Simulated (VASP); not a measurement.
# TiO2 (P4_2/mnm) in VASP: a series of runs

TiO2 is run at these levels: PBE; tasks: relaxation of cell and atoms, single point.

Everything below comes from runs of VASP 6.6.1. Logs are shortened: lines on timing, memory, paths and dates and some standing lists are left out, and cuts for length are marked.

**1. The cell of the first run**

It takes space group P4_2/mnm (No. 136, tetragonal). The conventional cell has a = 4.600 Å, b = 4.600 Å, c = 2.959 Å, α = 90.00°, β = 90.00°, γ = 90.00°. Ti (site symmetry mmm) has 6 O at 1.95 to 1.98 Å within 2.6 Å. O (site symmetry m2m) has 3 Ti at 1.95 to 1.98 Å and 1 O at 2.55 Å within 2.6 Å.

**2. Relaxation of cell and atoms, PBE, target pressure 30 GPa, at which the enthalpy is minimised**

File INCAR:

```
ALGO     = Normal         # electronic algorithm
EDIFF    = 1E-6           # SCF threshold, eV
EDIFFG   = -0.01          # ionic threshold
ENCUT    = 600            # plane-wave cutoff, eV
GGA      = PE             # functional
IBRION   = 2              # ionic algorithm
ISIF     = 3              # what is computed and relaxed
ISMEAR   = -1             # smearing method
LASPH    = True           # aspherical terms in the spheres
LCHARG   = False          # write CHGCAR
LREAL    = False          # projectors in reciprocal space
LWAVE    = False          # write WAVECAR
NELM     = 60             # most SCF steps
NSW      = 60             # ionic steps
PREC     = Accurate       # precision mode
PSTRESS  = 300.0        
SIGMA    = 0.05           # smearing width, eV
```

File KPOINTS:

```
k-points
0
Gamma
  6 6 9
```

File POSCAR:

```
TiO2
1.0
    4.5998373239      0.0000000000      0.0000000000
    0.0000000000      4.5998373239      0.0000000000
    0.0000000000      0.0000000000      2.9592135600
Ti O
2 4
Direct
    0.0000000000      0.0000000000      0.5000000000
    0.5000000000      0.5000000000      0.0000000000
    0.3043213200      0.3043213200      0.5000000000
    0.1956786800      0.8043213200      0.0000000000
    0.8043213200      0.1956786800      0.0000000000
    0.6956786800      0.6956786800      0.5000000000
```

Potentials or basis: VASP PAW PBE potentials, release 64 (Ti_sv, O).

Launch:

```
> cat potpaw_PBE.64/Ti_sv/POTCAR potpaw_PBE.64/O/POTCAR > POTCAR
> mpirun -np 1 vasp_std > vasp.out
```

OUTCAR:

```text
EDIFF = 1E-6
   EDIFFG = -0.01
   ENCUT = 600
   GGA = PE
   IBRION = 2
   ISIF = 3
   ISMEAR = -1
   LASPH = True
   LREAL = False
   NELM = 60
   NSW = 60
   PREC = Accurate
   PSTRESS = 300.0

 ion  position               nearest neighbor table
   1  0.000  0.000  0.500-   4 1.95   5 1.95   4 1.95   5 1.95   3 1.98   6 1.98
   2  0.500  0.500  0.000-   3 1.95   6 1.95   3 1.95   6 1.95   5 1.98   4 1.98
   3  0.304  0.304  0.500-   2 1.95   2 1.95   1 1.98
   4  0.196  0.804  0.000-   1 1.95   1 1.95   2 1.98
   5  0.804  0.196  0.000-   1 1.95   1 1.95   2 1.98
   6  0.696  0.696  0.500-   2 1.95   2 1.95   1 1.98

  LATTYP: Found a simple tetragonal cell.
 ALAT       =     4.5998373239
 C/A-ratio  =     0.6433300466

  Lattice vectors:

 A1 = (   4.5998373239,   0.0000000000,   0.0000000000)
 A2 = (   0.0000000000,   4.5998373239,   0.0000000000)
 A3 = (   0.0000000000,   0.0000000000,   2.9592135600)

Analysis of symmetry for initial positions (statically):
=====================================================================
 Subroutine PRICEL returns:
 Original cell was already a primitive cell.

 Routine SETGRP: Setting up the symmetry group for a
 simple tetragonal supercell.

 Subroutine GETGRP returns: Found 16 space group operations
 (whereof  8 operations were pure point group operations)
 out of a pool of 16 trial point group operations.

The static configuration has the point symmetry D_2h.
 The point group associated with its full space group is D_4h.

Analysis of symmetry for dynamics (positions and initial velocities):
=====================================================================
 Subroutine PRICEL returns:
 Original cell was already a primitive cell.

 Routine SETGRP: Setting up the symmetry group for a
 simple tetragonal supercell.

 Subroutine GETGRP returns: Found 16 space group operations
 (whereof  8 operations were pure point group operations)
 out of a pool of 16 trial point group operations.

The dynamic configuration has the point symmetry D_2h.
 The point group associated with its full space group is D_4h.

 Subroutine INISYM returns: Found 16 space group operations
 (whereof  8 operations are pure point group operations),
 and found     1 'primitive' translations

----------------------------------------------------------------------------------------

                                     Primitive cell

  volume of cell :      62.6125

  direct lattice vectors                    reciprocal lattice vectors
     4.599837324  0.000000000  0.000000000     0.217398993  0.000000000  0.000000000
     0.000000000  4.599837324  0.000000000     0.000000000  0.217398993  0.000000000
     0.000000000  0.000000000  2.959213560     0.000000000  0.000000000  0.337927622

  length of vectors
     4.599837324  4.599837324  2.959213560     0.217398993  0.217398993  0.337927622

  position of ions in fractional coordinates (direct lattice)
     0.000000000  0.000000000  0.500000000
     0.500000000  0.500000000  0.000000000
     0.304321320  0.304321320  0.500000000
     0.195678680  0.804321320  0.000000000
     0.804321320  0.195678680  0.000000000
     0.695678680  0.695678680  0.500000000

  ion indices of the primitive-cell ions
   primitive index   ion index
                 1           1
                 2           2
                 3           3
                 4           4
                 5           5
                 6           6

----------------------------------------------------------------------------------------

 KPOINTS: k-points

Automatic generation of k-mesh.
 Grid dimensions read from file:
 generate k-points for:    6    6    9

 Generating k-lattice:

  Cartesian coordinates                     Fractional coordinates (reciprocal lattice)
     0.036233165  0.000000000  0.000000000     0.166666667  0.000000000  0.000000000
     0.000000000  0.036233165  0.000000000     0.000000000  0.166666667  0.000000000
     0.000000000  0.000000000  0.037547514     0.000000000  0.000000000  0.111111111

  Length of vectors
     0.036233165  0.036233165  0.037547514

  Shift w.r.t. Gamma in fractional coordinates (k-lattice)
     0.000000000  0.000000000  0.000000000

 Subroutine IBZKPT returns following result:
 ===========================================

 Found     50 irreducible k-points:

 Following reciprocal coordinates:
            Coordinates               Weight
  0.000000  0.000000  0.000000      1.000000
  0.166667  0.000000  0.000000      4.000000
  0.333333  0.000000  0.000000      4.000000
  0.500000  0.000000  0.000000      2.000000
  0.166667  0.166667  0.000000      4.000000
  0.333333  0.166667  0.000000      8.000000
[... 16 lines left out ...]
  0.333333  0.000000  0.222222      8.000000
  0.500000  0.000000  0.222222      4.000000
 [... further k-points ...]
   k-points           NKPTS =     50   k-points in BZ     NKDIM =     50   number of bands    NBANDS=     28
   number of dos      NEDOS =    301   number of ions     NIONS =      6
   total plane-waves  NPLWV =  38400
   dimension x,y,z NGX =    40 NGY =   40 NGZ =   24
   dimension x,y,z NGXF=    80 NGYF=   80 NGZF=   48
   ions per type =               2   4
   NGX,Y,Z   is equivalent  to a cutoff of  14.46, 14.46, 13.48 a.u.
   NGXF,Y,Z  is equivalent  to a cutoff of  28.91, 28.91, 26.97 a.u.
 SYSTEM =  unknown system
   PREC   = accura    normal or accurate (medium, high low for compatibility)
   ISTART =      0    job   : 0-new  1-cont  2-samecut
   ICHARG =      2    charge: 1-file 2-atom 10-const
   ISPIN  =      1    spin polarized calculation?
   LNONCOLLINEAR =      F non collinear calculations
   LSORBIT =      F    spin-orbit coupling
   LASPH  =      T    aspherical Exc in radial PAW
   ENCUT  =  600.0 eV  44.10 Ry    6.64 a.u.   9.19  9.19  5.91*2*pi/ulx,y,z
   NELM   =     60;   NELMIN=  2; NELMDL= -5     # of ELM steps
   EDIFF  = 0.1E-05   stopping-criterion for ELM
   LREAL  =      F    real-space projection
   EDIFFG = -.1E-01   stopping-criterion for IOM
   NSW    =     60    number of steps for IOM
   IBRION =      2    ionic relax: 0-MD 1-quasi-New 2-CG
   NFREE  =      1    steps in history (QN), initial steepest desc. (CG)
   ISIF   =      3    stress and relaxation
   ISYM   =      2    0-nonsym 1-usesym 2-fastsym
   POTIM  = 0.5000    time-step for ionic-motion
   TEBEG  =    0.0;   TEEND  =   0.0 temperature during run
   PSTRESS=  300.0 pullay stress
   NELECT =      48.0000    total number of electrons
   NUPDOWN=      -1.0000    fix difference up-down
   EMIN   =  10.00;   EMAX   =-10.00  energy-range for DOS
   EFERMI =   0.00;   METHOD = LEGACY
   ISMEAR =    -1;   SIGMA  =   0.05  broadening in eV -4-tet -1-fermi 0-gaus
   EFERMI_NEDOS =   21; number of points for ismear=-14 and -15
   IALGO  =     38    algorithm
   IMIX   =      4    mixing-type and parameters
     AMIX     =   0.40;   BMIX     =  1.00
     AMIX_MAG =   1.60;   BMIX_MAG =  1.00
  volume/ion in A,a.u.               =      10.44        70.42
  Fermi-wavevector in a.u.,A,eV,Ry     =   1.498309  2.831394 30.544140  2.244931
  Thomas-Fermi vector in A             =   2.610085
   LORBIT       =      0    0 simple, 1 ext, 2 COOP (PROOUT), +10 PAW based schemes
   GGA     = PE    functional components
   LHFCALC =     F    Hartree Fock is set to
   AEXX    =    0.0000 exact exchange contribution
   IVDW    =     0    specifies the selected vdW correction
   LEPSILON=     F    determine dielectric tensor
   LRPA    =     F    only Hartree local field effects (RPA)
 conjugate gradient relaxation of ions
 non-spin polarized calculation
  energy-cutoff  :      600.00
  volume of cell :       62.61
 maximum number of plane-waves:      2112
 NGX is ok and might be reduce to    40

--------------------------------------- Ionic step        1  -------------------------------------------

 number of electron      47.9999988 magnetization

 Free energy of the ion-electron system (eV)
  ---------------------------------------------------
  ext. energy  EPLUGINS =         0.00000000
  ---------------------------------------------------
  free energy    TOTEN  =       -53.66097845 eV

  energy without entropy =      -53.66097845  energy(sigma->0) =      -53.66097845

------------------------ aborting loop because EDIFF is reached ----------------------------------------

  FORCE on cell =-STRESS in cart. coord.  units (eV):
  Direction    XX          YY          ZZ          XY          YZ          ZX
  --------------------------------------------------------------------------------------
  -------------------------------------------------------------------------------------
  Total        1.8976419      1.8976419      1.6898015     -0.0000000      0.0000000      0.0000000
  in kB       48.5583141     48.5583141     43.2399335     -0.0000000      0.0000000      0.0000000
  external PRESSURE =    -253.2144794 kB  Pullay stress =     300.0000000 kB
[... 105 lines left out ...]
  FREE ENERGIE OF THE ION-ELECTRON SYSTEM (eV)
  ---------------------------------------------------
  free  energy   TOTEN  =       -53.1800219032 eV

  energy  without entropy=      -53.1800219031  energy(sigma->0) =      -53.18002190

  enthalpy is  TOTEN    =       -42.3725328400 eV   P V=       10.8074890632

[... ionic steps 4 to 7 ...]

--------------------------------------- Ionic step        8  -------------------------------------------

 number of electron      47.9999996 magnetization

------------------------ aborting loop because EDIFF is reached ----------------------------------------

  FORCE on cell =-STRESS in cart. coord.  units (eV):
  Direction    XX          YY          ZZ          XY          YZ          ZX
  --------------------------------------------------------------------------------------
  -------------------------------------------------------------------------------------
  Total       10.3750721     10.3750721     10.3853375      0.0000000      0.0000000      0.0000000
  in kB      289.6489224    289.6489224    289.9355120      0.0000000      0.0000000      0.0000000
  external PRESSURE =     -10.2555477 kB  Pullay stress =     300.0000000 kB
[... 69 lines left out ...]
  enthalpy is  TOTEN    =       -42.3975054156 eV   P V=       10.7196692498

--------------------------------------- Ionic step       10  -------------------------------------------

 number of electron      47.9999996 magnetization

 Free energy of the ion-electron system (eV)
  ---------------------------------------------------
  ext. energy  EPLUGINS =         0.00000000
  ---------------------------------------------------
  free energy    TOTEN  =       -53.11300187 eV

  energy without entropy =      -53.11300187  energy(sigma->0) =      -53.11300187

 E-fermi :   6.8383     XC(G=0): -11.8940

 val. band max:        5.8689843987   @ k =   0.0000   0.0000   0.0000
 cond. band min:       7.8252055165   @ k =   0.0000   0.0000   0.0000
 fundamental gap:      1.9562211178
 Fermi energy:         6.8382785797

 k-point     1 :       0.0000    0.0000    0.0000
  band No.  band energies     occupation
      1     -50.8539      2.00000
      2     -50.8258      2.00000
      3     -27.2633      2.00000
      4     -27.2633      2.00000
      5     -27.0267      2.00000
      6     -27.0267      2.00000
[... 733 lines left out ...]
     27       9.2716      0.00000
     28       9.2716      0.00000

 [... further k-points ...]
[... 5 lines left out ...]
  --------------------------------------------------------------------------------------
  -------------------------------------------------------------------------------------
  Total       10.6727899     10.6727899     10.7286685     -0.0000000      0.0000000      0.0000000
  in kB      298.8087559    298.8087559    300.3732039     -0.0000000      0.0000000      0.0000000
  external PRESSURE =      -0.6697614 kB  Pullay stress =     300.0000000 kB
[... 21 lines left out ...]
  FREE ENERGIE OF THE ION-ELECTRON SYSTEM (eV)
  ---------------------------------------------------
  free  energy   TOTEN  =       -53.1130018726 eV

  energy  without entropy=      -53.1130018725  energy(sigma->0) =      -53.11300187

  enthalpy is  TOTEN    =       -42.3976633668 eV   P V=       10.7153385058

 reached required accuracy - stopping structural energy minimisation
```

Wall time 7.1 min (1 thread of AMD EPYC 9R45 (Zen 5), shared host); peak memory 0.23 GiB.

What came out:

* Free energy: -53.1130 eV
* Relaxed volume: 9.54 Å³/atom
* Relaxed cell: a = 4.444 Å, b = 4.444 Å, c = 2.898 Å, α = 90.00°, β = 90.00°, γ = 90.00°
* Space group after relaxing (to 0.1 Å): P4_2/mnm (No. 136)
* Energy change on relaxing (the run minimises the enthalpy): +91.3 meV/atom
* Ionic steps: 10
* Pressure after relaxing: 29.9 GPa
* Band gap on the k mesh: 1.96 eV

Step by step:
```csv
step,energy change (eV),largest force (eV/Å),pressure (GPa),volume (Å³)
1,0.0000,0.0197,4.68,62.61
2,3.9662,1.6033,107.05,48.82
3,0.4810,0.4406,28.46,57.72
4,0.5202,0.4622,29.71,57.50
5,0.5388,0.4721,30.27,57.40
6,0.5824,0.1460,30.78,57.05
7,0.5676,0.0196,30.64,57.12
8,0.5181,0.0219,28.97,57.39
9,0.5438,0.0209,29.79,57.25
10,0.5480,0.0007,29.93,57.23
```

Final structure:
```
Ti O
1.0
     4.44363    0.00000    0.00000
     0.00000    4.44363    0.00000
     0.00000    0.00000    2.89814
Ti O
2 4
Direct
  0.00000 0.00000 0.50000
  0.50000 0.50000 0.00000
  0.30199 0.30199 0.50000
  0.19801 0.80199 0.00000
  0.80199 0.19801 0.00000
  0.69801 0.69801 0.50000
```

Caveat: the cell is relaxed towards a set pressure, so the run minimises the enthalpy, not the energy. A k mesh can miss the band edges.

**3. Single point, PBE**

File INCAR:

```
PREC = Accurate
ENCUT = 600
EDIFF = 1E-6
ISMEAR = -1
SIGMA = 0.02
LREAL = F
LASPH = T
NELM = 120
ALGO = Normal
ISIF = 2
LWAVE = F
LCHARG = T
GGA = PE
LELF = T
LVHAR = T
NBANDS = 33
GGA_COMPAT = F
```

File KPOINTS:

```
Automatic mesh
0
Gamma
  6 6 8
```

POSCAR is that of step 2.

Potentials or basis: VASP PAW PBE potentials, release 64 (Ti_sv, O).

Launch:

```
> cat potpaw_PBE.64/Ti_sv/POTCAR potpaw_PBE.64/O/POTCAR > POTCAR
> mpirun -np 1 vasp_std > vasp.out
```

Run time: 89 s. Hardware: 1 thread of Intel Xeon Platinum 8259CL at 2.50GHz (Skylake/Cascade Lake), shared host; peak memory 0.25 GiB.

The run converged. Its results:

```yaml
Free_energy: -53.6609 eV
Pressure: 4.7 GPa
Largest_force: 0.020 eV/Å
Band_gap_on_the_k_mesh: 1.84 eV
```

Forces on the atoms (eV/Å):
```
Ti   0.000  0.000  0.000
Ti   0.000  0.000  0.000
O   -0.014 -0.014  0.000
O    0.014 -0.014  0.000
O   -0.014  0.014  0.000
O    0.014  0.014  0.000
```

Stress tensor (GPa, compression positive):
```
4.84 0.00 0.00
0.00 4.84 0.00
0.00 0.00 4.31
```

Levels at points of the mesh, in eV from the valence-band top:
| k point | band 20 | band 21 | band 22 | band 23 | band 24 | band 25 | band 26 | band 27 | band 28 | band 29 |
| --- | --- | --- | --- | --- | --- | --- | --- | --- | --- | --- |
| (0.00, 0.00, 0.00) | -1.99 | -0.71 | -0.46 | -0.46 | 0.00 | 1.84 | 2.13 | 2.37 | 2.47 | 2.47 |
| (0.50, 0.00, 0.00) | -3.06 | -1.65 | -1.65 | -0.74 | -0.74 | 2.50 | 2.50 | 3.00 | 3.00 | 3.53 |
| (0.50, 0.50, 0.00) | -2.19 | -1.31 | -1.31 | -1.08 | -1.08 | 1.88 | 1.88 | 2.49 | 2.49 | 3.80 |
| (0.00, 0.00, 0.50) | -2.77 | -2.37 | -2.37 | -1.43 | -1.43 | 2.95 | 2.95 | 3.15 | 3.15 | 3.63 |
| (0.50, 0.00, 0.50) | -2.38 | -2.04 | -2.04 | -1.04 | -1.04 | 1.89 | 1.89 | 3.17 | 3.17 | 3.88 |
| (0.50, 0.50, 0.50) | -2.74 | -1.29 | -1.29 | -0.68 | -0.68 | 2.57 | 2.57 | 3.18 | 3.18 | 3.19 |

Caveat: the cell stands under pressure. A k mesh can miss the band edges.
